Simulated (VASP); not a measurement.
SiAsPb:

```
Si As Pb
1.0
     3.77402    0.00000    0.00000
     0.00000    3.77402    0.00000
     0.00000    0.00000    8.47456
Si As Pb
2 2 2
Direct
  0.00000 0.00000 0.00000
  0.50000 0.50000 0.00000
  0.50000 0.00000 0.60900
  0.00000 0.50000 0.39100
  0.50000 0.00000 0.25600
  0.00000 0.50000 0.74400
```

* Program: VASP 6.6.1
* Task: relaxation of cell and atoms
* Functional: PBE
* Potentials or basis: VASP PAW PBE potentials, release 64 (Si, As, Pb_d)
* Cutoff: 600 eV
* k mesh: 5 × 5 × 2
* Occupations: fermi-dirac, width 0.1 eV
* Spin: no spin polarisation

At the start: pressure 12.7 GPa; volume 20.12 Å³/atom.

Question: How do energy, volume and symmetry change on relaxing?

Answer: Over 31 steps the energy falls by 402.4 meV/atom and the volume is 23.38 Å³/atom (+16.2 %); space group P4/nmm (No. 129, to 0.1 Å) before and after.

The path:
| step | energy change (eV) | largest force (eV/Å) | pressure (GPa) | volume (Å³) |
| --- | --- | --- | --- | --- |
| 1 | 0.0000 | 0.8952 | 12.70 | 120.71 |
| 2 | -0.8457 | 0.5591 | -3.73 | 150.61 |
| 3 | -0.9135 | 0.6324 | -1.20 | 142.91 |
| 4 | -1.0791 | 0.6600 | -0.81 | 141.40 |
| 5 | -1.4179 | 0.8157 | 1.24 | 136.07 |
| 6 | -1.5484 | 0.7436 | -0.59 | 140.07 |
| 7 | -1.6443 | 1.0025 | -2.14 | 144.35 |
| 8 | -1.8468 | 1.1372 | -4.33 | 152.92 |
| 9 | -1.3910 | 0.7150 | -5.38 | 170.04 |
| 10 | -1.9493 | 0.8692 | -4.58 | 155.12 |
| 11 | -1.9925 | 0.7364 | -4.43 | 155.13 |
| 12 | -2.0622 | 0.3974 | -3.98 | 155.13 |
| 13 | -2.0680 | 0.3777 | -3.74 | 155.12 |
| 14 | -2.1133 | 0.4043 | -3.29 | 153.31 |
| 15 | -2.2158 | 0.4895 | -1.78 | 147.97 |
| 16 | -2.2509 | 0.6691 | 2.03 | 137.61 |
| 17 | -2.2661 | 0.6028 | 0.52 | 141.35 |
| 18 | -2.2851 | 0.5836 | 0.45 | 141.21 |
| 19 | -2.3305 | 0.5176 | 0.29 | 140.77 |
| 20 | -2.3615 | 0.3864 | 0.27 | 139.77 |
| 21 | -2.3875 | 0.2591 | -0.06 | 140.24 |
| 22 | -2.4088 | 0.1389 | -0.64 | 141.33 |
| 23 | -2.4118 | 0.0437 | 0.46 | 139.04 |
| 24 | -2.4130 | 0.0780 | 0.07 | 139.83 |
| 25 | -2.4137 | 0.0484 | 0.04 | 139.99 |
| 26 | -2.4141 | 0.0113 | 0.00 | 140.22 |
| 27 | -2.4141 | 0.0120 | -0.01 | 140.26 |
| 28 | -2.4142 | 0.0109 | 0.01 | 140.25 |
| 29 | -2.4142 | 0.0103 | 0.02 | 140.23 |
| 30 | -2.4142 | 0.0102 | 0.02 | 140.23 |
| 31 | -2.4142 | 0.0068 | -0.01 | 140.31 |

Final structure:
```yaml
crystal:
  lattice:
    - [3.60777, 0.00000, 0.00000]
    - [0.00000, 3.60777, 0.00000]
    - [0.00000, 0.00000, 10.77971]
  atoms:
    - { symbol: Si, position: [0.00000, 0.00000, 0.00000] }
    - { symbol: Si, position: [0.50000, 0.50000, 0.00000] }
    - { symbol: As, position: [0.50000, 0.00000, 0.54199] }
    - { symbol: As, position: [0.00000, 0.50000, 0.45801] }
    - { symbol: Pb, position: [0.50000, 0.00000, 0.23775] }
    - { symbol: Pb, position: [0.00000, 0.50000, 0.76225] }
```

Caveat: the k points lie up to 0.35 Å⁻¹ apart in the final cell, too coarse for converged energies and pressures of a metal; the volume moved by over 15 % at a fixed basis, so the end points are rough.

The PBE cell relaxation behind this (6 atoms in its input) needed 10 min of wall time on one MPI rank of AMD EPYC 9R45 (Zen 5). The command was `mpirun -np 1 vasp_std > vasp.out`. The host was shared with other jobs.
